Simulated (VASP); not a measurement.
# Ru (C2/m) in VASP: single point with PBE

Aim: the single point of Ru with PBE.

Program: VASP 6.6.1. These are calculated values, not measurements. Logs are shortened: lines on timing, memory, paths and dates and some standing lists are left out, and cuts for length are marked.

**1. The cell of the first run**

It takes space group C2/m (No. 12, monoclinic). Conventional cell: a = 4.687 Å, b = 2.706 Å, c = 4.282 Å, α = 90.00°, β = 90.00°, γ = 90.00°. Ru (site symmetry m) has 12 Ru at 2.37 to 2.98 Å within 3.1 Å.

**2. Single point, PBE (atom 1 (Ru) moved by (-0.150, -0.300) A along y and z)**

INCAR reads:

```
PREC = Accurate
ENCUT = 520
EDIFF = 1E-6
ISMEAR = 0
SIGMA = 0.15
LREAL = False
LASPH = True
NELM = 100
ALGO = Fast
ISIF = 2
LWAVE = False
LCHARG = False
GGA = PE
NBANDS = 21
```

KPOINTS reads:

```
regular mesh
0
Gamma
  24 24 12
```

POSCAR reads:

```
Ru
1.0
    2.7057993342      0.0000000000      0.0000000000
   -1.3528996671      2.3432909610      0.0000000000
    0.0000000000      0.0000000000      4.2819000000
Ru
2
Direct
    0.3013270647      0.6026541294      0.1799376445
    0.6666666667      0.3333333333      0.7500000000
```

Potentials or basis: VASP PAW PBE potentials, release 64 (Ru_pv).

Launch:

```bash
$ cat potpaw_PBE.64/Ru_pv/POTCAR > POTCAR
$ mpirun -np 1 vasp_std > vasp.out
```

OUTCAR:

```text
PREC = Accurate
   ENCUT = 520
   EDIFF = 1E-6
   ISMEAR = 0
   LREAL = False
   LASPH = True
   NELM = 100
   ISIF = 2
   GGA = PE

 ion  position               nearest neighbor table
   1  0.301  0.603  0.180-   2 2.37   2 2.37   2 2.51   2 2.86   2 2.86   2 2.98
   2  0.667  0.333  0.750-   1 2.37   1 2.37   1 2.51   1 2.86   1 2.86   1 2.98

  LATTYP: Found a hexagonal cell.
 ALAT       =     2.7057993342
 C/A-ratio  =     1.5824898565

  Lattice vectors:

 A1 = (   2.7057993342,   0.0000000000,   0.0000000000)
 A2 = (  -1.3528996671,   2.3432909610,   0.0000000000)
 A3 = (   0.0000000000,   0.0000000000,   4.2819000000)

Analysis of symmetry for initial positions (statically):
=====================================================================
 Subroutine PRICEL returns:
 Original cell was already a primitive cell.

 Routine SETGRP: Setting up the symmetry group for a
 hexagonal supercell.

 Subroutine GETGRP returns: Found  4 space group operations
 (whereof  2 operations were pure point group operations)
 out of a pool of 24 trial point group operations.

The static configuration has the point symmetry C_1h.
 The point group associated with its full space group is C_2h.

Analysis of symmetry for dynamics (positions and initial velocities):
=====================================================================
 Subroutine PRICEL returns:
 Original cell was already a primitive cell.

 Routine SETGRP: Setting up the symmetry group for a
 hexagonal supercell.

 Subroutine GETGRP returns: Found  4 space group operations
 (whereof  2 operations were pure point group operations)
 out of a pool of 24 trial point group operations.

The dynamic configuration has the point symmetry C_1h.
 The point group associated with its full space group is C_2h.

 Subroutine INISYM returns: Found  4 space group operations
 (whereof  2 operations are pure point group operations),
 and found     1 'primitive' translations

----------------------------------------------------------------------------------------

                                     Primitive cell

  volume of cell :      27.1493

  direct lattice vectors                    reciprocal lattice vectors
     2.705799334  0.000000000  0.000000000     0.369576556  0.213375124  0.000000000
    -1.352899667  2.343290961  0.000000000     0.000000000  0.426750249  0.000000000
     0.000000000  0.000000000  4.281900000     0.000000000  0.000000000  0.233541185

  length of vectors
     2.705799334  2.705799334  4.281900000     0.426750249  0.426750249  0.233541185

  position of ions in fractional coordinates (direct lattice)
     0.301327065  0.602654129  0.179937645
     0.666666667  0.333333333  0.750000000

  ion indices of the primitive-cell ions
   primitive index   ion index
                 1           1
                 2           2

----------------------------------------------------------------------------------------

 KPOINTS: regular mesh

Automatic generation of k-mesh.
 Grid dimensions read from file:
 generate k-points for:   24   24   12

 Generating k-lattice:

  Cartesian coordinates                     Fractional coordinates (reciprocal lattice)
     0.015399023  0.008890630  0.000000000     0.041666667  0.000000000  0.000000000
     0.000000000  0.017781260  0.000000000     0.000000000  0.041666667  0.000000000
     0.000000000  0.000000000  0.019461765     0.000000000  0.000000000  0.083333333

  Length of vectors
     0.017781260  0.017781260  0.019461765

  Shift w.r.t. Gamma in fractional coordinates (k-lattice)
     0.000000000  0.000000000  0.000000000

 Subroutine IBZKPT returns following result:
 ===========================================

 Found   1814 irreducible k-points:

 Following reciprocal coordinates:
            Coordinates               Weight
  0.000000  0.000000  0.000000      1.000000
  0.041667  0.000000  0.000000      4.000000
  0.000000  0.041667  0.000000      2.000000
  0.083333  0.000000  0.000000      4.000000
  0.000000  0.083333  0.000000      2.000000
  0.125000  0.000000  0.000000      4.000000
[... 16 lines left out ...]
  0.000000  0.458333  0.000000      2.000000
  0.500000  0.000000  0.000000      2.000000
 [... further k-points ...]
   k-points           NKPTS =   1814   k-points in BZ     NKDIM =   1814   number of bands    NBANDS=     21
   number of dos      NEDOS =    301   number of ions     NIONS =      2
   total plane-waves  NPLWV =  12800
   dimension x,y,z NGX =    20 NGY =   20 NGZ =   32
   dimension x,y,z NGXF=    40 NGYF=   40 NGZF=   64
   ions per type =               2
   NGX,Y,Z   is equivalent  to a cutoff of  12.29, 12.29, 12.42 a.u.
   NGXF,Y,Z  is equivalent  to a cutoff of  24.58, 24.58, 24.85 a.u.
 SYSTEM =  unknown system
   PREC   = accura    normal or accurate (medium, high low for compatibility)
   ISTART =      0    job   : 0-new  1-cont  2-samecut
   ICHARG =      2    charge: 1-file 2-atom 10-const
   ISPIN  =      1    spin polarized calculation?
   LNONCOLLINEAR =      F non collinear calculations
   LSORBIT =      F    spin-orbit coupling
   LASPH  =      T    aspherical Exc in radial PAW
   ENCUT  =  520.0 eV  38.22 Ry    6.18 a.u.   5.03  5.03  7.96*2*pi/ulx,y,z
   NELM   =    100;   NELMIN=  2; NELMDL= -5     # of ELM steps
   EDIFF  = 0.1E-05   stopping-criterion for ELM
   LREAL  =      F    real-space projection
   EDIFFG = 0.1E-04   stopping-criterion for IOM
   NSW    =      0    number of steps for IOM
   IBRION =     -1    ionic relax: 0-MD 1-quasi-New 2-CG
   NFREE  =      0    steps in history (QN), initial steepest desc. (CG)
   ISIF   =      2    stress and relaxation
   ISYM   =      2    0-nonsym 1-usesym 2-fastsym
   POTIM  = 0.5000    time-step for ionic-motion
   TEBEG  =    0.0;   TEEND  =   0.0 temperature during run
   PSTRESS=    0.0 pullay stress
   NELECT =      28.0000    total number of electrons
   NUPDOWN=      -1.0000    fix difference up-down
   EMIN   =  10.00;   EMAX   =-10.00  energy-range for DOS
   EFERMI =   0.00;   METHOD = LEGACY
   ISMEAR =     0;   SIGMA  =   0.15  broadening in eV -4-tet -1-fermi 0-gaus
   EFERMI_NEDOS =   21; number of points for ismear=-14 and -15
   IALGO  =     68    algorithm
   IMIX   =      4    mixing-type and parameters
     AMIX     =   0.40;   BMIX     =  1.00
     AMIX_MAG =   1.60;   BMIX_MAG =  1.00
  volume/ion in A,a.u.               =      13.57        91.61
  Fermi-wavevector in a.u.,A,eV,Ry     =   1.654022  3.125649 37.222686  2.735790
  Thomas-Fermi vector in A             =   2.742361
   LORBIT       =      0    0 simple, 1 ext, 2 COOP (PROOUT), +10 PAW based schemes
   GGA     = PE    functional components
   LHFCALC =     F    Hartree Fock is set to
   AEXX    =    0.0000 exact exchange contribution
   IVDW    =     0    specifies the selected vdW correction
   LEPSILON=     F    determine dielectric tensor
   LRPA    =     F    only Hartree local field effects (RPA)
 non-spin polarized calculation
 RMM-DIIS sequential band-by-band and
 Gauss-broadening in eV      SIGMA  =   0.15
  energy-cutoff  :      520.00
  volume of cell :       27.15
 maximum number of plane-waves:       756
   NGX =  9   NGY =  9   NGZ = 15

 number of electron      27.9999999 magnetization

 Free energy of the ion-electron system (eV)
  ---------------------------------------------------
  ext. energy  EPLUGINS =         0.00000000
  ---------------------------------------------------
  free energy    TOTEN  =       -17.74042070 eV

  energy without entropy =      -17.71789792  energy(sigma->0) =      -17.72915931

 E-fermi :  12.9819     XC(G=0): -14.0556

 val. band max:       12.9818257752   @ k =   0.1667   0.0417   0.5000
 cond. band min:      12.9823225766   @ k =  -0.2917  -0.1667   0.3333
 fundamental gap:      0.0004968013
 Fermi energy:        12.9818976984

 k-point     1 :       0.0000    0.0000    0.0000
  band No.  band energies     occupation
      1     -31.0013      2.00000
      2     -30.0187      2.00000
      3     -29.8585      2.00000
      4     -29.6981      2.00000
      5     -29.6105      2.00000
      6     -29.5413      2.00000
[... 13 lines left out ...]
     20      23.3448      0.00000
     21      23.3478      0.00000

 k-point     2 :       0.0417    0.0000    0.0000
  band No.  band energies     occupation
      1     -30.9959      2.00000
      2     -30.0335      2.00000
      3     -29.8671      2.00000
      4     -29.7017      2.00000
      5     -29.6198      2.00000
      6     -29.5399      2.00000
[... 13 lines left out ...]
     20      23.3447      0.00000
     21      23.3478      0.00000

 k-point     3 :       0.0000    0.0417    0.0000
  band No.  band energies     occupation
      1     -30.9968      2.00000
      2     -30.0230      2.00000
      3     -29.8777      2.00000
      4     -29.7072      2.00000
      5     -29.6124      2.00000
      6     -29.5406      2.00000
[... 13 lines left out ...]
     20      23.3447      0.00000
     21      23.3478      0.00000

 k-point     4 :       0.0833    0.0000    0.0000
  band No.  band energies     occupation
      1     -30.9800      2.00000
      2     -30.0768      2.00000
      3     -29.8897      2.00000
      4     -29.7173      2.00000
      5     -29.6425      2.00000
      6     -29.5380      2.00000
[... 13 lines left out ...]
     20      23.3447      0.00000
     21      23.3480      0.00000

 k-point     5 :       0.0000    0.0833    0.0000
  band No.  band energies     occupation
      1     -30.9836      2.00000
      2     -30.0353      2.00000
      3     -29.9309      2.00000
      4     -29.7356      2.00000
      5     -29.6180      2.00000
      6     -29.5398      2.00000
[... 13 lines left out ...]
     20      23.3450      0.00000
     21      23.3481      0.00000

 k-point     6 :       0.1250    0.0000    0.0000
  band No.  band energies     occupation
      1     -30.9548      2.00000
      2     -30.1451      2.00000
      3     -29.9209      2.00000
      4     -29.7563      2.00000
      5     -29.6641      2.00000
      6     -29.5396      2.00000
[... 13 lines left out ...]
     20      23.3447      0.00000
     21      23.3484      0.00000

 k-point     7 :       0.0000    0.1250    0.0000
  band No.  band energies     occupation
      1     -30.9627      2.00000
      2     -30.0546      2.00000
      3     -30.0099      2.00000
      4     -29.7828      2.00000
      5     -29.6271      2.00000
      6     -29.5413      2.00000
[... 13 lines left out ...]
     20      23.3448      0.00000
     21      23.3484      0.00000
[... 291 lines left out ...]
      1     -30.8357      2.00000
      2     -30.7181      2.00000
      3     -30.1630      2.00000
      4     -30.0437      2.00000
      5     -29.8109      2.00000
      6     -29.7179      2.00000
[... 13 lines left out ...]
     20      23.3460      0.00000
     21      24.5297      0.00000

 k-point    21 :       0.0000    0.4167    0.0000
  band No.  band energies     occupation
      1     -30.8068      2.00000
      2     -30.6942      2.00000
      3     -30.2383      2.00000
      4     -30.1372      2.00000
      5     -29.7217      2.00000
      6     -29.6749      2.00000
[... 13 lines left out ...]
     20      23.3442      0.00000
     21      24.6458      0.00000

 k-point    22 :       0.4583   -0.0000    0.0000
  band No.  band energies     occupation
      1     -30.8576      2.00000
      2     -30.7376      2.00000
      3     -30.1756      2.00000
      4     -30.0161      2.00000
      5     -29.8539      2.00000
      6     -29.7291      2.00000
[... 13 lines left out ...]
     20      24.9861      0.00000
     21      26.2173      0.00000

 k-point    23 :       0.0000    0.4583    0.0000
  band No.  band energies     occupation
      1     -30.8030      2.00000
      2     -30.7377      2.00000
      3     -30.2495      2.00000
      4     -30.1437      2.00000
      5     -29.7279      2.00000
      6     -29.6908      2.00000
[... 13 lines left out ...]
     20      25.3712      0.00000
     21      26.1928      0.00000

 k-point    24 :       0.5000    0.0000    0.0000
  band No.  band energies     occupation
      1     -30.8663      2.00000
      2     -30.7436      2.00000
      3     -30.1798      2.00000
      4     -29.9987      2.00000
      5     -29.8764      2.00000
      6     -29.7324      2.00000
[... 13 lines left out ...]
     20      25.1689      0.00000
     21      26.1747      0.00000

 [... further k-points ...]

------------------------ aborting loop because EDIFF is reached ----------------------------------------

  FORCE on cell =-STRESS in cart. coord.  units (eV):
  Direction    XX          YY          ZZ          XY          YZ          ZX
  --------------------------------------------------------------------------------------
  -------------------------------------------------------------------------------------
  Total        3.4250151      1.6543808      6.5905528      0.0000000      1.1857064      0.0000000
  in kB      202.1225419     97.6310025    388.9323826      0.0000000     69.9728271      0.0000000
  external PRESSURE =     229.5619757 kB  Pullay stress =       0.0000000 kB

 VOLUME and BASIS-vectors are now :
 -----------------------------------------------------------------------------
  energy-cutoff  :      520.00
  volume of cell :       27.15
      direct lattice vectors                 reciprocal lattice vectors
     2.705799334  0.000000000  0.000000000     0.369576556  0.213375124  0.000000000
    -1.352899667  2.343290961  0.000000000     0.000000000  0.426750249  0.000000000
     0.000000000  0.000000000  4.281900000     0.000000000  0.000000000  0.233541185

 POSITION                                       TOTAL-FORCE (eV/Angst)
 -----------------------------------------------------------------------------------
     -0.00000      1.41219      0.77047         0.000000      1.188574      4.863753
      1.35290      0.78110      3.21143         0.000000     -1.188574     -4.863753
 -----------------------------------------------------------------------------------
    total drift:                               -0.000000     -0.000012     -0.000022

  FREE ENERGIE OF THE ION-ELECTRON SYSTEM (eV)
  ---------------------------------------------------
  free  energy   TOTEN  =       -17.7404207045 eV

  energy  without entropy=      -17.7178979240  energy(sigma->0) =      -17.72915931
```

It took 16 min on 1 thread of Intel Xeon Platinum 8375C at 2.90GHz (Ice Lake), shared host; peak memory 0.82 GiB.

Results:

| Quantity | Value |
| --- | --- |
| Free energy | -17.7404 eV |
| Pressure | 23.0 GPa |
| Largest force | 5.007 eV/Å |
| Band gap on the k mesh | zero (bands 14 and 15 overlap by 2.69 eV) |

Forces in eV/Å, atoms in the order of the input:
```
Ru   0.000  1.189  4.864
Ru   0.000 -1.189 -4.864
```

Levels at points of the mesh, in eV from the Fermi level:
```csv
k point,band 11,band 12,band 13,band 14,band 15,band 16,band 17,band 18
"(0.00, 0.00, 0.00)",-3.02,-3.00,-2.17,-1.16,-0.58,0.84,1.81,1.93
"(0.50, 0.00, 0.00)",-2.29,-2.01,-1.53,1.06,1.50,2.07,4.22,5.88
"(0.00, 0.50, 0.00)",-1.57,-1.47,-1.18,1.34,1.37,2.36,3.42,6.64
"(0.00, 0.00, 0.50)",-3.27,-3.24,-3.21,-1.28,-0.31,0.35,1.08,1.30
"(0.50, 0.00, 0.50)",-2.20,-0.02,0.32,0.90,1.18,1.81,2.23,3.84
"(0.00, 0.50, 0.50)",-2.74,-0.17,-0.06,0.04,1.45,1.68,2.89,4.86
```

Caveat: the cell differs from its parent crystal (atom 1 (Ru) moved by (-0.150, -0.300) A along y and z); the stress differs along the axes, from 10 to 39 GPa; forces of over 1 eV/Å act on the atoms, so gaps and moduli don't describe the material at rest.
